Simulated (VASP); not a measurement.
# InSb (F-43m) in VASP: a series of runs

The runs below take InSb through single point, relaxation of cell and atoms, with r2SCAN.

Program: VASP 6.6.1. These are calculated values, not measurements. Logs are shortened: lines on timing, memory, paths and dates and some standing lists are left out, and cuts for length are marked.

### Step 1. The cell of the first run

The structure is cubic, space group F-43m (No. 216). The conventional cell has a = 6.556 Å, b = 6.556 Å, c = 6.556 Å, α = 90.00°, β = 90.00°, γ = 90.00°. Within 3.7 Å of In (site symmetry -43m) lie 4 Sb at 2.84 Å. Sb (site symmetry -43m) has 4 In at 2.84 Å within 3.7 Å.

### Step 2. Single point, r2SCAN

POSCAR

```
InSb
1.0
    0.0000000000      3.2781156795      3.2781156795
    3.2781156795      0.0000000000      3.2781156795
    3.2781156795      3.2781156795      0.0000000000
In Sb
1 1
Direct
    0.0000000000      0.0000000000      0.0000000000
    0.7500000000      0.7500000000      0.7500000000
```

INCAR.step1

```
PREC = Accurate ; ENCUT = 520
ISMEAR = -1 ; SIGMA = 0.1
LREAL = F ; LASPH = T
NELM = 60 ; NBANDS = 16
GGA = PE ; ALGO = Normal
EDIFF = 1E-4 ; LWAVE = T
LCHARG = F
```

INCAR.step2

```
PREC = Accurate ; ENCUT = 520
EDIFF = 1E-7 ; ISMEAR = -1
SIGMA = 0.1 ; LREAL = F
LASPH = T ; NELM = 60
ALGO = Normal ; ISIF = 2
LWAVE = F ; LCHARG = T
METAGGA = R2SCAN ; LMIXTAU = T
LELF = T ; LVHAR = T
NBANDS = 16 ; ISTART = 1
```

KPOINTS

```
Automatic mesh
0
Gamma
  10 10 10
```

Potentials or basis: VASP PAW PBE potentials, release 64 (In_d, Sb).

Run with:

```
cat potpaw_PBE.64/In_d/POTCAR potpaw_PBE.64/Sb/POTCAR > POTCAR
cp INCAR.step1 INCAR
mpirun -np 1 vasp_std > vasp.out
cp INCAR.step2 INCAR
mpirun -np 1 vasp_std > vasp.out
```

OUTCAR:

```text
PREC = Accurate
   ENCUT = 520
   EDIFF = 1E-7
   ISMEAR = -1
   LREAL = F
   LASPH = T
   NELM = 60
   ISIF = 2
   METAGGA = R2SCAN
   ISTART = 1

 ion  position               nearest neighbor table
   1  0.000  0.000  0.000-   2 2.84   2 2.84   2 2.84   2 2.84
   2  0.750  0.750  0.750-   1 2.84   1 2.84   1 2.84   1 2.84

  LATTYP: Found a face centered cubic cell.
 ALAT       =     6.5562313590

  Lattice vectors:

 A1 = (   0.0000000000,   3.2781156795,   3.2781156795)
 A2 = (   3.2781156795,   0.0000000000,   3.2781156795)
 A3 = (   3.2781156795,   3.2781156795,   0.0000000000)

Analysis of symmetry for initial positions (statically):
=====================================================================
 Subroutine PRICEL returns:
 Original cell was already a primitive cell.

 Routine SETGRP: Setting up the symmetry group for a
 face centered cubic supercell.

 Subroutine GETGRP returns: Found 24 space group operations
 (whereof 24 operations were pure point group operations)
 out of a pool of 48 trial point group operations.

The static configuration has the point symmetry T_d .

Analysis of symmetry for dynamics (positions and initial velocities):
=====================================================================
 Subroutine PRICEL returns:
 Original cell was already a primitive cell.

 Routine SETGRP: Setting up the symmetry group for a
 face centered cubic supercell.

 Subroutine GETGRP returns: Found 24 space group operations
 (whereof 24 operations were pure point group operations)
 out of a pool of 48 trial point group operations.

The dynamic configuration has the point symmetry T_d .

 Subroutine INISYM returns: Found 24 space group operations
 (whereof 24 operations are pure point group operations),
 and found     1 'primitive' translations

----------------------------------------------------------------------------------------

                                     Primitive cell

  volume of cell :      70.4535

  direct lattice vectors                    reciprocal lattice vectors
     0.000000000  3.278115679  3.278115679    -0.152526649  0.152526649  0.152526649
     3.278115679  0.000000000  3.278115679     0.152526649 -0.152526649  0.152526649
     3.278115679  3.278115679  0.000000000     0.152526649  0.152526649 -0.152526649

  length of vectors
     4.635955653  4.635955653  4.635955653     0.264183906  0.264183906  0.264183906

  position of ions in fractional coordinates (direct lattice)
     0.000000000  0.000000000  0.000000000
     0.750000000  0.750000000  0.750000000

  ion indices of the primitive-cell ions
   primitive index   ion index
                 1           1
                 2           2

----------------------------------------------------------------------------------------

 KPOINTS: Automatic mesh

Automatic generation of k-mesh.
 Grid dimensions read from file:
 generate k-points for:   10   10   10

 Generating k-lattice:

  Cartesian coordinates                     Fractional coordinates (reciprocal lattice)
    -0.015252665  0.015252665  0.015252665     0.100000000  0.000000000  0.000000000
     0.015252665 -0.015252665  0.015252665     0.000000000  0.100000000  0.000000000
     0.015252665  0.015252665 -0.015252665     0.000000000  0.000000000  0.100000000

  Length of vectors
     0.026418391  0.026418391  0.026418391

  Shift w.r.t. Gamma in fractional coordinates (k-lattice)
     0.000000000  0.000000000  0.000000000

 Subroutine IBZKPT returns following result:
 ===========================================

 Found     47 irreducible k-points:

 Following reciprocal coordinates:
            Coordinates               Weight
  0.000000  0.000000  0.000000      1.000000
  0.100000  0.000000  0.000000      8.000000
  0.200000  0.000000  0.000000      8.000000
  0.300000  0.000000  0.000000      8.000000
  0.400000  0.000000  0.000000      8.000000
  0.500000  0.000000  0.000000      4.000000
[... 16 lines left out ...]
  0.300000  0.300000  0.000000      6.000000
  0.400000  0.300000  0.000000     24.000000
 [... further k-points ...]
   k-points           NKPTS =     47   k-points in BZ     NKDIM =     47   number of bands    NBANDS=     16
   number of dos      NEDOS =    301   number of ions     NIONS =      2
   total plane-waves  NPLWV =  46656
   dimension x,y,z NGX =    36 NGY =   36 NGZ =   36
   dimension x,y,z NGXF=    72 NGYF=   72 NGZF=   72
   ions per type =               1   1
   NGX,Y,Z   is equivalent  to a cutoff of  12.91, 12.91, 12.91 a.u.
   NGXF,Y,Z  is equivalent  to a cutoff of  25.82, 25.82, 25.82 a.u.
 SYSTEM =  unknown system
   PREC   = accura    normal or accurate (medium, high low for compatibility)
   ISTART =      1    job   : 0-new  1-cont  2-samecut
   ICHARG =      0    charge: 1-file 2-atom 10-const
   ISPIN  =      1    spin polarized calculation?
   LNONCOLLINEAR =      F non collinear calculations
   LSORBIT =      F    spin-orbit coupling
   LASPH  =      T    aspherical Exc in radial PAW
   ENCUT  =  520.0 eV  38.22 Ry    6.18 a.u.   8.62  8.62  8.62*2*pi/ulx,y,z
   NELM   =     60;   NELMIN=  2; NELMDL=  0     # of ELM steps
   EDIFF  = 0.1E-06   stopping-criterion for ELM
   LREAL  =      F    real-space projection
   EDIFFG = 0.1E-05   stopping-criterion for IOM
   NSW    =      0    number of steps for IOM
   IBRION =     -1    ionic relax: 0-MD 1-quasi-New 2-CG
   NFREE  =      0    steps in history (QN), initial steepest desc. (CG)
   ISIF   =      2    stress and relaxation
   ISYM   =      2    0-nonsym 1-usesym 2-fastsym
   POTIM  = 0.5000    time-step for ionic-motion
   TEBEG  =    0.0;   TEEND  =   0.0 temperature during run
   PSTRESS=    0.0 pullay stress
   NELECT =      18.0000    total number of electrons
   NUPDOWN=      -1.0000    fix difference up-down
   EMIN   =  10.00;   EMAX   =-10.00  energy-range for DOS
   EFERMI =   0.00;   METHOD = LEGACY
   ISMEAR =    -1;   SIGMA  =   0.10  broadening in eV -4-tet -1-fermi 0-gaus
   EFERMI_NEDOS =   21; number of points for ismear=-14 and -15
   IALGO  =     38    algorithm
   IMIX   =      4    mixing-type and parameters
     AMIX     =   0.40;   BMIX     =  1.00
     AMIX_MAG =   1.60;   BMIX_MAG =  1.00
  volume/ion in A,a.u.               =      35.23       237.72
  Fermi-wavevector in a.u.,A,eV,Ry     =   1.038799  1.963045 14.682084  1.079103
  Thomas-Fermi vector in A             =   2.173300
   LORBIT       =      0    0 simple, 1 ext, 2 COOP (PROOUT), +10 PAW based schemes
   METAGGA = R2SCAN    functional components
   LHFCALC =     F    Hartree Fock is set to
   AEXX    =    0.0000 exact exchange contribution
   IVDW    =     0    specifies the selected vdW correction
   LEPSILON=     F    determine dielectric tensor
   LRPA    =     F    only Hartree local field effects (RPA)
 non-spin polarized calculation
  energy-cutoff  :      520.00
  volume of cell :       70.45
 maximum number of plane-waves:      1917
   NGX = 17   NGY = 17   NGZ = 17

 number of electron      17.9999999 magnetization

 Free energy of the ion-electron system (eV)
  ---------------------------------------------------
  ext. energy  EPLUGINS =         0.00000000
  ---------------------------------------------------
  free energy    TOTEN  =       -48.76836895 eV

  energy without entropy =      -48.76733182  energy(sigma->0) =      -48.76785038

 E-fermi :   4.7863     XC(G=0):  -9.0839

 val. band max:        4.5702939551   @ k =   0.0000   0.0000   0.0000
 cond. band min:       5.3151385208   @ k =   0.5000   0.0000   0.0000
 fundamental gap:      0.7448445657
 Fermi energy:         4.7862598499

 k-point     1 :       0.0000    0.0000    0.0000
  band No.  band energies     occupation
      1     -10.4736      2.00000
      2     -10.4736      2.00000
      3     -10.4736      2.00000
      4     -10.3822      2.00000
      5     -10.3822      2.00000
      6      -6.3433      2.00000
[... 8 lines left out ...]
     15      13.1817      0.00000
     16      13.1817      0.00000

 k-point     2 :       0.1000    0.0000    0.0000
  band No.  band energies     occupation
      1     -10.4779      2.00000
      2     -10.4715      2.00000
      3     -10.4715      2.00000
      4     -10.3823      2.00000
      5     -10.3823      2.00000
      6      -6.2517      2.00000
[... 8 lines left out ...]
     15      12.5866      0.00000
     16      12.5866      0.00000

 k-point     3 :       0.2000    0.0000    0.0000
  band No.  band energies     occupation
      1     -10.4891      2.00000
      2     -10.4664      2.00000
      3     -10.4664      2.00000
      4     -10.3824      2.00000
      5     -10.3824      2.00000
      6      -5.9881      2.00000
[... 8 lines left out ...]
     15      12.1946      0.00000
     16      12.1946      0.00000

 k-point     4 :       0.3000    0.0000    0.0000
  band No.  band energies     occupation
      1     -10.5027      2.00000
      2     -10.4606      2.00000
      3     -10.4606      2.00000
      4     -10.3820      2.00000
      5     -10.3820      2.00000
      6      -5.5945      2.00000
[... 8 lines left out ...]
     15      12.4511      0.00000
     16      12.4511      0.00000

 k-point     5 :       0.4000    0.0000    0.0000
  band No.  band energies     occupation
      1     -10.5136      2.00000
      2     -10.4564      2.00000
      3     -10.4564      2.00000
      4     -10.3812      2.00000
      5     -10.3812      2.00000
      6      -5.1819      2.00000
[... 8 lines left out ...]
     15      13.3283      0.00000
     16      13.3283      0.00000

 k-point     6 :       0.5000    0.0000    0.0000
  band No.  band energies     occupation
      1     -10.5177      2.00000
      2     -10.4549      2.00000
      3     -10.4549      2.00000
      4     -10.3807      2.00000
      5     -10.3807      2.00000
      6      -4.9848      2.00000
[... 8 lines left out ...]
     15      14.1967      0.00000
     16      14.1967      0.00000

 k-point     7 :       0.1000    0.1000    0.0000
  band No.  band energies     occupation
      1     -10.4816      2.00000
      2     -10.4696      2.00000
      3     -10.4696      2.00000
      4     -10.3835      2.00000
      5     -10.3813      2.00000
      6      -6.2210      2.00000
[... 8 lines left out ...]
     15      11.8540      0.00000
     16      13.2876      0.00000

 k-point     8 :       0.2000    0.1000    0.0000
  band No.  band energies     occupation
      1     -10.4913      2.00000
      2     -10.4654      2.00000
      3     -10.4645      2.00000
      4     -10.3847      2.00000
      5     -10.3806      2.00000
      6      -6.0138      2.00000
[... 8 lines left out ...]
     15      12.2552      0.00000
     16      12.9873      0.00000

 k-point     9 :       0.3000    0.1000    0.0000
  band No.  band energies     occupation
      1     -10.5033      2.00000
      2     -10.4604      2.00000
      3     -10.4585      2.00000
      4     -10.3852      2.00000
      5     -10.3800      2.00000
      6      -5.6596      2.00000
[... 8 lines left out ...]
     15      12.5905      0.00000
     16      13.0512      0.00000
[... 172 lines left out ...]
 k-point    19 :       0.5000    0.2000    0.0000
  band No.  band energies     occupation
      1     -10.5265      2.00000
      2     -10.4488      2.00000
      3     -10.4461      2.00000
      4     -10.3875      2.00000
      5     -10.3787      2.00000
      6      -4.8246      2.00000
[... 8 lines left out ...]
     15      14.2313      0.00000
     16      14.3198      0.00000

 k-point    20 :      -0.4000    0.2000    0.0000
  band No.  band energies     occupation
      1     -10.5253      2.00000
      2     -10.4492      2.00000
      3     -10.4475      2.00000
      4     -10.3847      2.00000
      5     -10.3811      2.00000
      6      -4.7705      2.00000
[... 8 lines left out ...]
     15      13.0035      0.00000
     16      13.9378      0.00000

 k-point    21 :      -0.3000    0.2000    0.0000
  band No.  band energies     occupation
      1     -10.5188      2.00000
      2     -10.4520      2.00000
      3     -10.4513      2.00000
      4     -10.3835      2.00000
      5     -10.3823      2.00000
      6      -5.0557      2.00000
[... 8 lines left out ...]
     15      13.0304      0.00000
     16      14.3941      0.00000

 k-point    22 :      -0.2000    0.2000    0.0000
  band No.  band energies     occupation
      1     -10.5087      2.00000
      2     -10.4583      2.00000
      3     -10.4550      2.00000
      4     -10.3846      2.00000
      5     -10.3810      2.00000
      6      -5.4555      2.00000
[... 8 lines left out ...]
     15      13.3247      0.00000
     16      13.8086      0.00000

 k-point    23 :       0.3000    0.3000    0.0000
  band No.  band energies     occupation
      1     -10.5250      2.00000
      2     -10.4461      2.00000
      3     -10.4461      2.00000
      4     -10.3930      2.00000
      5     -10.3762      2.00000
      6      -5.3212      2.00000
[... 8 lines left out ...]
     15      14.1172      0.00000
     16      14.6346      0.00000

 k-point    24 :       0.4000    0.3000    0.0000
  band No.  band energies     occupation
      1     -10.5337      2.00000
      2     -10.4417      2.00000
      3     -10.4409      2.00000
      4     -10.3946      2.00000
      5     -10.3755      2.00000
      6      -4.9769      2.00000
[... 8 lines left out ...]
     15      14.5841      0.00000
     16      15.0329      0.00000

 [... further k-points ...]

------------------------ aborting loop because EDIFF is reached ----------------------------------------

  FORCE on cell =-STRESS in cart. coord.  units (eV):
  Direction    XX          YY          ZZ          XY          YZ          ZX
  --------------------------------------------------------------------------------------
  -------------------------------------------------------------------------------------
  Total        0.0050931      0.0050931      0.0050931      0.0000000      0.0000000     -0.0000000
  in kB        0.1158207      0.1158207      0.1158207      0.0000000      0.0000000     -0.0000000
  external PRESSURE =       0.1158207 kB  Pullay stress =       0.0000000 kB

 VOLUME and BASIS-vectors are now :
 -----------------------------------------------------------------------------
  energy-cutoff  :      520.00
  volume of cell :       70.45
      direct lattice vectors                 reciprocal lattice vectors
     0.000000000  3.278115679  3.278115679    -0.152526649  0.152526649  0.152526649
     3.278115679  0.000000000  3.278115679     0.152526649 -0.152526649  0.152526649
     3.278115679  3.278115679  0.000000000     0.152526649  0.152526649 -0.152526649

 POSITION                                       TOTAL-FORCE (eV/Angst)
 -----------------------------------------------------------------------------------
      0.00000      0.00000      0.00000         0.000000     -0.000000      0.000000
      4.91717      4.91717      4.91717        -0.000000      0.000000     -0.000000
 -----------------------------------------------------------------------------------
    total drift:                                0.000001      0.000001      0.000001

  FREE ENERGIE OF THE ION-ELECTRON SYSTEM (eV)
  ---------------------------------------------------
  free  energy   TOTEN  =       -48.7683689460 eV

  energy  without entropy=      -48.7673318169  energy(sigma->0) =      -48.76785038
```

It took 2.3 min on 1 thread of Intel Xeon Platinum 8488C (Sapphire Rapids), shared host; peak memory 0.25 GiB.

Results:

| Property | Result |
| --- | --- |
| Free energy | -48.7684 eV |
| Pressure | 0.0 GPa |
| Band gap on the k mesh | 0.02 eV |

Caveat: the smearing spreads over this small gap; semilocal functionals underestimate gaps, and a narrow one can read as zero; the PAW data sets were made with another functional, which shifts forces and pressure a little; spin-orbit coupling is left out, which moves the levels of the heavy elements.

[end of part 1 of 2]

The gap in the log of VASP goes by the Fermi energy; the results here count the filled bands.